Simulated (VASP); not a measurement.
# Ta2N (P3m1) in VASP: further runs, part 2 of 2

VASP 6.6.1.

**3. Single point, PBE (atoms displaced along a vibrational mode)**

The input, INCAR:

```
PREC = Accurate
ENCUT = 520
EDIFF = 1E-7
ISMEAR = 0
SIGMA = 0.15
LREAL = F
LASPH = T
NELM = 60
ALGO = Fast
ISIF = 2
LWAVE = F
LCHARG = F
GGA = PE
NBANDS = 20
```

The input, KPOINTS:

```
Automatic mesh
0
Gamma
  18 18 10
```

The input, POSCAR:

```
Ta2N
1.0
    3.1011400595      0.0000000000      0.0000000000
   -1.5505700297      2.6856660722      0.0000000000
    0.0000000000      0.0000000000      4.8818900388
Ta N
2 1
Direct
    0.6666666667      0.3333333333      0.7447861099
    0.3333333333      0.6666666667      0.2549760447
    0.0000000000      0.0000000000      0.0030725805
```

Potentials or basis: VASP PAW PBE potentials, release 64 (Ta_pv, N).

Started as:

```bash
cat potpaw_PBE.64/Ta_pv/POTCAR potpaw_PBE.64/N/POTCAR > POTCAR
mpirun -np 1 vasp_std > vasp.out
```

OUTCAR:

```text
PREC = Accurate
   ENCUT = 520
   EDIFF = 1E-7
   ISMEAR = 0
   LREAL = F
   LASPH = T
   NELM = 60
   ISIF = 2
   GGA = PE

 ion  position               nearest neighbor table
   1  0.667  0.333  0.745-   3 2.19   3 2.19   3 2.19   2 2.99   2 2.99   2 2.99   2 3.07   2 3.07
                             2 3.07
   2  0.333  0.667  0.255-   3 2.17   3 2.17   3 2.17   1 2.99   1 2.99   1 2.99   1 3.07   1 3.07
                             1 3.07
   3  0.000  0.000  0.003-   2 2.17   2 2.17   2 2.17   1 2.19   1 2.19   1 2.19

  LATTYP: Found a hexagonal cell.
 ALAT       =     3.1011400595
 C/A-ratio  =     1.5742242998

  Lattice vectors:

 A1 = (   3.1011400595,   0.0000000000,   0.0000000000)
 A2 = (  -1.5505700297,   2.6856660722,   0.0000000000)
 A3 = (   0.0000000000,   0.0000000000,   4.8818900388)

Analysis of symmetry for initial positions (statically):
=====================================================================
 Subroutine PRICEL returns:
 Original cell was already a primitive cell.

 Routine SETGRP: Setting up the symmetry group for a
 hexagonal supercell.

 Subroutine GETGRP returns: Found  6 space group operations
 (whereof  6 operations were pure point group operations)
 out of a pool of 24 trial point group operations.

The static configuration has the point symmetry C_3v.

Analysis of symmetry for dynamics (positions and initial velocities):
=====================================================================
 Subroutine PRICEL returns:
 Original cell was already a primitive cell.

 Routine SETGRP: Setting up the symmetry group for a
 hexagonal supercell.

 Subroutine GETGRP returns: Found  6 space group operations
 (whereof  6 operations were pure point group operations)
 out of a pool of 24 trial point group operations.

The dynamic configuration has the point symmetry C_3v.
[... 116 lines left out ...]
   ISMEAR =     0;   SIGMA  =   0.15  broadening in eV -4-tet -1-fermi 0-gaus
   EFERMI_NEDOS =   21; number of points for ismear=-14 and -15
   IALGO  =     68    algorithm
   IMIX   =      4    mixing-type and parameters
     AMIX     =   0.40;   BMIX     =  1.00
     AMIX_MAG =   1.60;   BMIX_MAG =  1.00
  volume/ion in A,a.u.               =      13.55        91.46
  Fermi-wavevector in a.u.,A,eV,Ry     =   1.428266  2.699031 27.755102  2.039942
  Thomas-Fermi vector in A             =   2.548346
   LORBIT       =      0    0 simple, 1 ext, 2 COOP (PROOUT), +10 PAW based schemes
   GGA     = PE    functional components
   LHFCALC =     F    Hartree Fock is set to
   AEXX    =    0.0000 exact exchange contribution
   IVDW    =     0    specifies the selected vdW correction
   LEPSILON=     F    determine dielectric tensor
   LRPA    =     F    only Hartree local field effects (RPA)
 non-spin polarized calculation
 RMM-DIIS sequential band-by-band and
 Gauss-broadening in eV      SIGMA  =   0.15
  energy-cutoff  :      520.00
  volume of cell :       40.66
 maximum number of plane-waves:      1112
   NGX = 11   NGY = 11   NGZ = 19

 number of electron      26.9999996 magnetization

 Free energy of the ion-electron system (eV)
  ---------------------------------------------------
  ext. energy  EPLUGINS =         0.00000000
  ---------------------------------------------------
  free energy    TOTEN  =       -34.38894544 eV

  energy without entropy =      -34.37491213  energy(sigma->0) =      -34.38192878

 E-fermi :   7.5094     XC(G=0): -12.8739

 val. band max:        7.5070865085   @ k =   0.2778   0.2778   0.5000
 cond. band min:       7.5102802151   @ k =   0.3333   0.2778   0.5000
 fundamental gap:      0.0031937066
 Fermi energy:         7.5094085786

 k-point     1 :       0.0000    0.0000    0.0000
  band No.  band energies     occupation
      1     -28.1739      2.00000
      2     -27.4433      2.00000
      3     -27.4433      2.00000
      4     -27.3200      2.00000
      5     -27.3200      2.00000
      6     -27.2143      2.00000
[... 541 lines left out ...]
     19      12.1582      0.00000
     20      12.3259      0.00000

 [... further k-points ...]

------------------------ aborting loop because EDIFF is reached ----------------------------------------

  FORCE on cell =-STRESS in cart. coord.  units (eV):
  Direction    XX          YY          ZZ          XY          YZ          ZX
  --------------------------------------------------------------------------------------
  -------------------------------------------------------------------------------------
  Total        0.1207752      0.1207752      0.1084234      0.0000000      0.0000000     -0.0000000
  in kB        4.7591239      4.7591239      4.2724030      0.0000000      0.0000000     -0.0000000
  external PRESSURE =       4.5968836 kB  Pullay stress =       0.0000000 kB

 VOLUME and BASIS-vectors are now :
 -----------------------------------------------------------------------------
  energy-cutoff  :      520.00
  volume of cell :       40.66
      direct lattice vectors                 reciprocal lattice vectors
     3.101140060  0.000000000  0.000000000     0.322462056  0.186173555  0.000000000
    -1.550570030  2.685666072  0.000000000     0.000000000  0.372347110  0.000000000
     0.000000000  0.000000000  4.881890039     0.000000000  0.000000000  0.204838698

 POSITION                                       TOTAL-FORCE (eV/Angst)
 -----------------------------------------------------------------------------------
      1.55057      0.89522      3.63596         0.000000      0.000000      0.076629
     -0.00000      1.79044      1.24477         0.000000     -0.000000      0.156991
      0.00000      0.00000      0.01500        -0.000000      0.000000     -0.233620
 -----------------------------------------------------------------------------------
    total drift:                                0.000000      0.000000     -0.000221

  FREE ENERGIE OF THE ION-ELECTRON SYSTEM (eV)
  ---------------------------------------------------
  free  energy   TOTEN  =       -34.3889454375 eV

  energy  without entropy=      -34.3749121252  energy(sigma->0) =      -34.38192878
```

stdout:

```text
POSCAR found type information on POSCAR TaN
 POSCAR found :  2 types and       3 ions
 scaLAPACK will be used
 LDA part: xc-table for (Slater+PW92), standard interpolation
 POSCAR, INCAR and KPOINTS ok, starting setup
 FFT: planning ... GRIDC
 FFT: planning ... GRID_SOFT
 FFT: planning ... GRID
 WAVECAR not read
 entering main loop
```

Run time: 4.5 min. Hardware: 1 thread of Oxide Virtual Turin-like, shared host; peak memory 0.31 GiB.

Results:

| Quantity | Value |
| --- | --- |
| Free energy | -34.3889 eV |
| Pressure | 0.5 GPa |
| Largest force | 0.234 eV/Å |
| Band gap on the k mesh | zero (an odd number of electrons rules out a gap without spin polarisation) |

Forces in eV/Å, atoms in the order of the input:
```
Ta   0.000  0.000  0.077
Ta   0.000  0.000  0.157
N    0.000  0.000 -0.234
```

Caveat: the cell differs from its parent crystal (atoms displaced along a vibrational mode); spin-orbit coupling is left out, which moves the levels of the heavy elements.
